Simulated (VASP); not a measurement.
## FeS2: single point with r2SCAN

Crystal: FeS2.

```
Fe S
1.0
     4.34036    0.00000    0.00000
     0.00000    5.29031    0.00000
     0.00000    0.00000    3.31025
Fe S
2 4
Direct
  0.50000 0.50000 0.50000
  0.00000 0.00000 0.00000
  0.29905 0.87784 0.50000
  0.70095 0.12216 0.50000
  0.20095 0.37784 0.00000
  0.79905 0.62216 0.00000
```

```
Program             : VASP 6.6.1
Task                : single point
Functional          : r2SCAN
Potentials or basis : VASP PAW PBE potentials, release 64 (Fe, S)
Cutoff              : 660 eV
k mesh              : 6 × 4 × 6
Occupations         : gaussian, width 0.01 eV
Spin                : no spin polarisation
```

```
Pressure               : 11.2 GPa
Largest force          : 0.094 eV/Å
Band gap on the k mesh : 1.54 eV (least direct gap 1.78 eV)
```

Forces on the atoms (eV/Å):
```
Fe   0.000  0.000  0.000
Fe   0.000  0.000  0.000
S    0.094 -0.010  0.000
S   -0.094  0.010  0.000
S   -0.094 -0.010  0.000
S    0.094  0.010  0.000
```

Stress tensor (GPa, compression positive):
```
10.74  0.00  0.00
 0.00 11.68  0.00
 0.00  0.00 11.22
```

Levels at points of the mesh, in eV from the valence-band top:
| k point | band 17 | band 18 | band 19 | band 20 | band 21 | band 22 | band 23 | band 24 |
| --- | --- | --- | --- | --- | --- | --- | --- | --- |
| (0.00, 0.00, 0.00) | -1.10 | -0.86 | -0.82 | -0.46 | 1.60 | 1.99 | 3.48 | 3.79 |
| (0.50, 0.00, 0.00) | -0.77 | -0.77 | -0.02 | -0.02 | 2.32 | 2.32 | 2.49 | 2.49 |
| (0.00, 0.50, 0.00) | -0.93 | -0.93 | -0.37 | -0.37 | 1.59 | 1.59 | 3.04 | 3.04 |
| (0.50, 0.50, 0.00) | -1.24 | -1.24 | -0.97 | -0.97 | 1.97 | 1.97 | 2.47 | 2.47 |
| (0.00, 0.00, 0.50) | -1.04 | -1.04 | -0.52 | -0.52 | 2.17 | 2.17 | 2.26 | 2.26 |
| (0.50, 0.00, 0.50) | -0.86 | -0.86 | -0.48 | -0.48 | 2.09 | 2.09 | 2.64 | 2.64 |
| (0.00, 0.50, 0.50) | -1.59 | -1.59 | -0.50 | -0.50 | 1.54 | 1.54 | 2.71 | 2.71 |
| (0.50, 0.50, 0.50) | -0.71 | -0.71 | -0.49 | -0.49 | 2.14 | 2.14 | 2.79 | 2.79 |

It took 10 min on 1 thread of Oxide Virtual Turin-like Processor (shared host), peak memory 0.27 GiB.

Caveat: the cell stands under pressure; the PAW data sets were made with another functional, which shifts forces and pressure a little. Spin polarisation is off, so any magnetic state and its effect on volume and gap are missing.
